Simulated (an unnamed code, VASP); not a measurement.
One calculation of Mg7Te, two programs

INCAR

```
SYSTEM = Mg7Te
PREC = Accurate
ENCUT = 600
EDIFF = 1E-6
ISMEAR = 0
SIGMA = 0.2
LREAL = Auto
LASPH = .True.
NELM = 100
ALGO = Normal
ISIF = 3
LWAVE = .False.
LCHARG = .False.
GGA = PE
IBRION = 2
NSW = 36
EDIFFG = -0.08
```

File KPOINTS:

```
Automatic mesh
0
Gamma
  3 3 2
  0 0 0
```

Contents of POSCAR:

```
Mg7Te
1.0
    5.9300000000      0.0000000000      0.0000000000
   -2.9650000000      5.1355306400      0.0000000000
    0.0000000000      0.0000000000      9.6100000000
Mg Te
14 2
Direct
    0.5000000000      0.5000000000      0.0000000000
    0.8333500000      0.6667000000      0.7500000000
    0.8333500000      0.1666500000      0.7500000000
    0.1666500000      0.8333500000      0.2500000000
    0.6667000000      0.8333500000      0.2500000000
    0.5000000000      0.0000000000      0.5000000000
    0.6666666700      0.3333333300      0.2500000000
    0.5000000000      0.0000000000      0.0000000000
    0.5000000000      0.5000000000      0.5000000000
    0.0000000000      0.5000000000      0.5000000000
    0.1666500000      0.3333000000      0.2500000000
    0.0000000000      0.5000000000      0.0000000000
    0.3333000000      0.1666500000      0.7500000000
    0.3333333300      0.6666666700      0.7500000000
    0.0000000000      0.0000000000      0.5000000000
    0.0000000000      0.0000000000      0.0000000000
```

Input for the unnamed code:

```yaml
crystal:
  lattice:
    - [5.93, 0.0, 0.0]
    - [-2.965, 5.13553064, 0.0]
    - [0.0, 0.0, 9.61]
  atoms:
    - { symbol: Mg, position: [0.5, 0.5, 0.0] }
    - { symbol: Mg, position: [0.83335, 0.6667, 0.75] }
    - { symbol: Mg, position: [0.83335, 0.16665, 0.75] }
    - { symbol: Mg, position: [0.16665, 0.83335, 0.25] }
    - { symbol: Mg, position: [0.6667, 0.83335, 0.25] }
    - { symbol: Mg, position: [0.5, 0.0, 0.5] }
    - { symbol: Mg, position: [0.66666667, 0.33333333, 0.25] }
    - { symbol: Mg, position: [0.5, 0.0, 0.0] }
    - { symbol: Mg, position: [0.5, 0.5, 0.5] }
    - { symbol: Mg, position: [0.0, 0.5, 0.5] }
    - { symbol: Mg, position: [0.16665, 0.3333, 0.25] }
    - { symbol: Mg, position: [0.0, 0.5, 0.0] }
    - { symbol: Mg, position: [0.3333, 0.16665, 0.75] }
    - { symbol: Mg, position: [0.33333333, 0.66666667, 0.75] }
    - { symbol: Te, position: [0.0, 0.0, 0.5] }
    - { symbol: Te, position: [0.0, 0.0, 0.0] }
basis:
  ecutwfc: 420
kpoints:
  mp_grid: { grid: [3, 3, 2] }
hamiltonian:
  xc: pbe
scf:
  occupations: { method: gaussian, width: 0.2 }
  lower_state_search: "off"
output:
  forces: true
  stress: true
  eigenvalues: true
relax:
  adjacent_minimum: "off"
  f_tol: 0.08
  max_steps: 16
  cell: { stress_tol: 0.8 }
```

Alike in both runs: task relaxation of cell and atoms; functional PBE; k mesh 3 × 3 × 2; occupations gaussian, width 0.2 eV; no spin polarisation.

```csv
,VASP,unnamed code
version,VASP 6.6.1,unnamed code
potentials or method,"VASP PAW PBE potentials, release 64 (Mg, Te), cutoff 600 eV","scalar-relativistic, plane waves, PAW"
valence electrons in the cell,40,172
```

The unnamed code gave:

| Property | Result |
| --- | --- |
| gap on the k mesh at the Fermi level, each at its own relaxed structure (eV) | none |
| relaxed volume (Å³/atom) | 23.91 |
| relaxed length of the cell vector where the two differ most in proportion (Å) | 6.280 |

Problem. What did VASP give for the same quantities?

Solution. gap on the k mesh at the Fermi level, each at its own relaxed structure (eV): none; relaxed volume (Å³/atom): 23.79; relaxed length of the cell vector where the two differ most in proportion (Å): 6.267.

A gap of «none» marks a metal or a gap that the smearing closes. VASP's potentials hold 40 valence electrons a cell and the unnamed code's 172, so a difference there can come from the potentials and not from the codes.

The k mesh is coarse, so the values compare programs but aren't converged. Neither program's run includes spin-orbit coupling. Noted on VASP's run: the volume moved by over 15 %.

Run times:

|  | unnamed code | VASP |
| --- | --- | --- |
| wall time | 62 s | not given |
| run on | 1 thread | 1 core |
| processor | Intel Xeon 6975P-C (Granite Rapids) | Intel Xeon 8259CL |
| launch command | `dft run input.yaml --threads 1 --pin off --max-ram 2560MiB --backend cpu --events-out ev --progress --plain --runs-dir out` | `mpirun -np 1 vasp_std > vasp.out` |

Each time is that of a single run on a shared host, so it is rough. The unnamed code's time covers its whole relaxation, of 7 steps. The unnamed code was a development build. These times show the scale of the cost.
